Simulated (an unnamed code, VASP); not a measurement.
CuH8 in VASP and in the unnamed code

Contents of INCAR:

```
PREC = Accurate
ENCUT = 820
EDIFF = 1E-7
ISMEAR = 0
SIGMA = 0.1
LREAL = F
LASPH = T
NELM = 120
ALGO = Normal
ISIF = 3
LWAVE = F
LCHARG = F
GGA = PE
IBRION = 2
NSW = 90
EDIFFG = -0.04
GGA_COMPAT = F
NELMIN = 4
```

Contents of KPOINTS:

```
regular mesh
0
Gamma
  4 4 4
```

POSCAR

```
CuH8
1.0
    3.9216905800     -2.9353568800      0.0000000000
    3.9216905800      2.9353568800      0.0000000000
   -2.8666389100      0.0000000000      3.8949394800
Cu H
1 8
Direct
    0.2481310100      0.7518689900      0.5000000000
    0.7889599800      0.3176669800      0.1523450000
    0.6823330200      0.2110400200      0.8476550000
    0.2018450100      0.6758139400      0.8446320300
    0.3241860600      0.7981549900      0.1553679700
    0.2366569900      0.2681979800      0.1598380100
    0.7318020200      0.7633430100      0.8401619900
    0.1193880000      0.1666349800      0.8496230200
    0.8333650200      0.8806120000      0.1503769800
```

Input for the unnamed code:

```yaml
crystal:
  lattice:
    - [3.92169058, -2.93535688, 0.0]
    - [3.92169058, 2.93535688, 0.0]
    - [-2.86663891, 0.0, 3.89493948]
  atoms:
    - { symbol: Cu, position: [0.24813101, 0.75186899, 0.5] }
    - { symbol: H, position: [0.78895998, 0.31766698, 0.152345] }
    - { symbol: H, position: [0.68233302, 0.21104002, 0.847655] }
    - { symbol: H, position: [0.20184501, 0.67581394, 0.84463203] }
    - { symbol: H, position: [0.32418606, 0.79815499, 0.15536797] }
    - { symbol: H, position: [0.23665699, 0.26819798, 0.15983801] }
    - { symbol: H, position: [0.73180202, 0.76334301, 0.84016199] }
    - { symbol: H, position: [0.119388, 0.16663498, 0.84962302] }
    - { symbol: H, position: [0.83336502, 0.880612, 0.15037698] }
basis:
  ecutwfc: 420
kpoints:
  mp_grid: { grid: [4, 4, 4] }
hamiltonian:
  xc: pbe
scf:
  occupations: { method: gaussian, width: 0.1 }
  lower_state_search: "off"
output:
  forces: true
  stress: true
  eigenvalues: true
relax:
  adjacent_minimum: "off"
  f_tol: 0.04
  max_steps: 70
  cell: { stress_tol: 0.4 }
```

Change from the starting cell: species swapped into the LiO8 type (C2, No. 5).

Alike in both runs: task relaxation of cell and atoms; functional PBE; k mesh 4 × 4 × 4; occupations gaussian, width 0.1 eV; no spin polarisation.

|  | VASP | unnamed code |
| --- | --- | --- |
| version | VASP 6.6.1 | unnamed code |
| potentials or method | VASP PAW PBE potentials, release 64 (Cu_sv_GW, H) | scalar-relativistic, plane waves, PAW |
| plane-wave cutoff (eV) | 820 | 420 |
| valence electrons in the cell | 27 | 27 |

|  | VASP | unnamed code | unnamed code less VASP |
| --- | --- | --- | --- |
| gap on the k mesh at the Fermi level, each at its own relaxed structure (eV) | none | none | - |
| relaxed volume (Å³/atom) | 9.94 | 10.16 | +0.226 |
| relaxed length of the cell vector where the two differ most in proportion (Å) | 5.970 | 6.223 | +0.2534 |

A gap of «none» marks a metal or a gap that the smearing closes.

The k mesh is coarse, so the values compare programs but aren't converged.

How long it took:

|  | VASP | unnamed code |
| --- | --- | --- |
| wall time | not given | 110 s |
| run on | 1 core | 1 thread |
| processor | Intel Xeon Platinum 8375C (Ice Lake) | Intel Xeon Platinum 8375C (Ice Lake) |
| launch command | `mpirun -np 1 vasp_std > vasp.out` | `dft run input.yaml --threads 1 --pin off --max-ram 2560MiB --backend cpu --events-out ev --progress --plain --runs-dir out` |

Each time is that of a single run on a host shared with other jobs, which can slow it. The unnamed code's time covers its whole relaxation, of 24 steps. The unnamed code was a development build. These times show the scale of the cost.
